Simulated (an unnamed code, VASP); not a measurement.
# CuAu: VASP beside the unnamed code

The input INCAR:

```
SYSTEM = CuAu
ALGO     = Normal         ! electronic algorithm
EDIFF    = 1E-6           ! SCF threshold, eV
ENCUT    = 600            ! plane-wave cutoff, eV
GGA      = PS             ! functional
GGA_COMPAT= .FALSE.      
ISIF     = 2              ! what is computed and relaxed
ISMEAR   = 0              ! smearing method
LASPH    = .TRUE.         ! aspherical terms in the spheres
LCHARG   = .TRUE.         ! write CHGCAR
LELF     = .TRUE.         ! ELF
LREAL    = .FALSE.        ! projectors in reciprocal space
LVHAR    = .TRUE.       
LWAVE    = .FALSE.        ! write WAVECAR
NBANDS   = 18             ! bands
NELM     = 120            ! most SCF steps
PREC     = Accurate       ! precision mode
SIGMA    = 0.15           ! smearing width, eV
```

File KPOINTS:

```
k-points
0
G
  18 18 14
  0 0 0
```

File POSCAR:

```
CuAu
1.0
    2.8000000000      0.0000000000      0.0000000000
    0.0000000000      2.8000000000      0.0000000000
    0.0000000000      0.0000000000      3.6700000000
Cu Au
1 1
Direct
    0.5000000000      0.5000000000      0.5000000000
    0.0000000000     -0.0535714286      0.0000000000
```

Input for the unnamed code:

```yaml
crystal:
  lattice:
    - [2.8, 0.0, 0.0]
    - [0.0, 2.8, 0.0]
    - [0.0, 0.0, 3.67]
  atoms:
    - { symbol: Cu, position: [0.5, 0.5, 0.5] }
    - { symbol: Au, position: [0.0, -0.0535714286, 0.0] }
basis:
  ecutwfc: 420
kpoints:
  mp_grid: { grid: [18, 18, 14] }
hamiltonian:
  xc: pbesol
scf:
  occupations: { method: gaussian, width: 0.15 }
output:
  forces: true
  stress: true
  eigenvalues: true
```

Alike in both runs: task single point; functional PBEsol; k mesh 18 × 18 × 14; occupations gaussian, width 0.15 eV; no spin polarisation.

|  | VASP | unnamed code |
| --- | --- | --- |
| version | VASP 6.6.1 | unnamed code |
| potentials or method | VASP PAW PBE potentials, release 64 (Cu, Au) | scalar-relativistic, plane waves, PAW |
| plane-wave cutoff (eV) | 600 | 420 |
| valence electrons in the cell | 22 | 38 |

|  | VASP | unnamed code | unnamed code less VASP |
| --- | --- | --- | --- |
| gap on the k mesh at the Fermi level (eV) | none | none | - |
| pressure (GPa) | -0.9 | -0.9 | -0.06 |
| traceless stress, the component that is largest in VASP (GPa) | -0.79 | -0.77 | +0.021 |
| rms of the force components (eV/Å) | 0.295 | 0.295 | -0.0004 |

VASP's potentials were made for PBE, not for PBEsol. Atom by atom the forces differ by 0.000 eV/Å (rms over components). A gap of «none» marks a metal or a gap that the smearing closes. With one functional, cell and mesh, what is left measures potentials, basis and numerics. VASP's potentials hold 22 valence electrons a cell and the unnamed code's 38, so a difference there can come from the potentials and not from the codes.

Spin-orbit coupling is off throughout.

Cost of the runs:

|  | VASP | unnamed code |
| --- | --- | --- |
| wall time | not given | 38 s |
| run on | 1 core | 1 thread |
| processor | virtual AMD Turin | Arm Neoverse V2 |
| launch command | `mpirun -np 1 vasp_std > vasp.out` | `dft run input.yaml --threads 1 --pin off --max-ram 2560MiB --backend cpu --events-out ev --progress --plain --runs-dir out` |

Each time is that of a single run on a host shared with other jobs, which can slow it. A run may also have computed things that aren't shown. The unnamed code was a development build. These times show the scale of the cost.
